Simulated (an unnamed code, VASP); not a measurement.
**Ni in VASP and in the unnamed code**

File INCAR:

```
SYSTEM = Ni
AGGAC = 1.0
AGGAX = 1.0
ALDAC = 0.0
ALDAX = 1.0
ALGO = Normal
EDIFF = 1E-6
ENCUT = 520
GGA = B5
ISIF = 2
ISMEAR = -1
ISPIN = 2
LASPH = .TRUE.
LCHARG = .FALSE.
LMAXMIX = 4
LORBIT = 11
LREAL = .FALSE.
LWAVE = .FALSE.
MAGMOM = -0.533 -0.533
NBANDS = 21
NELM = 150
PREC = Accurate
SIGMA = 0.05
```

File KPOINTS:

```
k-points
0
G
  13 13 13
  0 0 0
```

Contents of POSCAR:

```
Ni
1.0
    0.0000000000      2.4255814099      2.4255814099
    2.4255814099      0.0000000000      2.4255814099
    2.4255814099      2.4255814099      0.0000000000
Ni
2
Direct
    0.0000000000      0.0000000000      0.0000000000
    0.5000000000      0.5000000000      0.5000000000
```

Input for the unnamed code:

```yaml
crystal:
  lattice:
    - [0.0, 2.4255814099, 2.4255814099]
    - [2.4255814099, 0.0, 2.4255814099]
    - [2.4255814099, 2.4255814099, 0.0]
  atoms:
    - { symbol: Ni, position: [0.0, 0.0, 0.0], spin: -0.533 }
    - { symbol: Ni, position: [0.5, 0.5, 0.5], spin: -0.533 }
hamiltonian:
  xc: blyp
  pseudopotentials:
    kind: paw
    paw:
      Ni: "pseudopotentials/Ni.paw"
basis:
  ecutwfc: 420
  fft_grid_basis: typed
kpoints:
  mp_grid: { grid: [13, 13, 13], shift: [0, 0, 0] }
magnetization:
  spin_polarized: true
scf:
  occupations: { method: fermi_dirac, width: 0.05 }
  lower_state_search: "off"
output:
  stress: true
```

Alike in both runs: task single point; functional BLYP; k mesh 13 × 13 × 13; occupations fermi-dirac, width 0.05 eV; collinear spin.

|  | VASP | unnamed code |
| --- | --- | --- |
| version | VASP 6.6.1 | unnamed code |
| potentials or method | VASP PAW PBE potentials, release 64 (Ni) | plane waves (420 eV) with PAW, scalar-relativistic |
| plane-wave cutoff (eV) | 520 | 420 |
| valence electrons in the cell | 20 | 36 |

```csv
,VASP,unnamed code,unnamed code less VASP
pressure (GPa),-6.9,-6.9,-0.01
net moment per atom (μB),0.62,0.65,+0.026
size of the moment on the site where the two differ most (μB),0.63,0.67,+0.038
```

VASP's potentials were made for PBE, not for BLYP. Site moments also hang on the region over which each program counts them. VASP's potentials hold 20 valence electrons a cell and the unnamed code's 36, so a difference there can come from the potentials and not from the codes.

How long it took:

- unnamed code: 4.1 s of wall time on 2 threads of an Arm Neoverse V2.

Each time is that of a single run on a host shared with other jobs, which can slow it. A run may also have computed things that aren't shown. The unnamed code was a development build.
